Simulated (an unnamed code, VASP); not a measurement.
# Two plane-wave programs on Ti3C2

```xyz
5
Lattice="1.5362 0.8869 7.3770 -1.5362 0.8869 7.3770 0.0000 -1.7738 7.3770" Properties=species:S:1:pos:R:3 pbc="T T T"
Ti    0.0000    0.0000    0.0000
Ti    0.0000    0.0000    4.9934
Ti    0.0000    0.0000   17.1377
C     0.0000    0.0000    8.6703
C     0.0000    0.0000   13.4607
```

Alike in both runs: functional r2SCAN; k mesh 6 × 6 × 6; occupations gaussian, width 0.1 eV; no spin polarisation.

The unnamed code relaxed the structure, and its values are those at the end. VASP's run is a single point on that final structure, the one shown.

```csv
,VASP,unnamed code
version,VASP 6.6.1,unnamed code
potentials or method,"VASP PAW PBE potentials, release 64 (Ti_sv, C)","scalar-relativistic, plane waves, PAW"
plane-wave cutoff (eV),660,500
valence electrons in the cell,44,44
```

|  | VASP | unnamed code | unnamed code less VASP |
| --- | --- | --- | --- |
| gap on the k mesh at the Fermi level (eV) | none | none | - |
| pressure (GPa) | 0.7 | 0.0 | -0.72 |
| rms of the force components (eV/Å) | 0.039 | 0.001 | -0.0381 |

VASP's potentials were made for PBE, not for r2SCAN. A gap of «none» marks a metal or a gap that the smearing closes.

The k mesh is coarse, so the values compare programs but aren't converged.

Time and hardware:

- unnamed code: 56 s of wall time on 1 thread of an Intel Xeon Platinum 8375C (Ice Lake), started by `dft run input.yaml --threads 1 --pin off --max-ram 2560MiB --backend cpu --events-out ev --progress --plain --runs-dir out`.

Each run was timed once on a shared host, so it is rough. The unnamed code's time covers its whole relaxation, of 7 steps. The unnamed code was a development build.
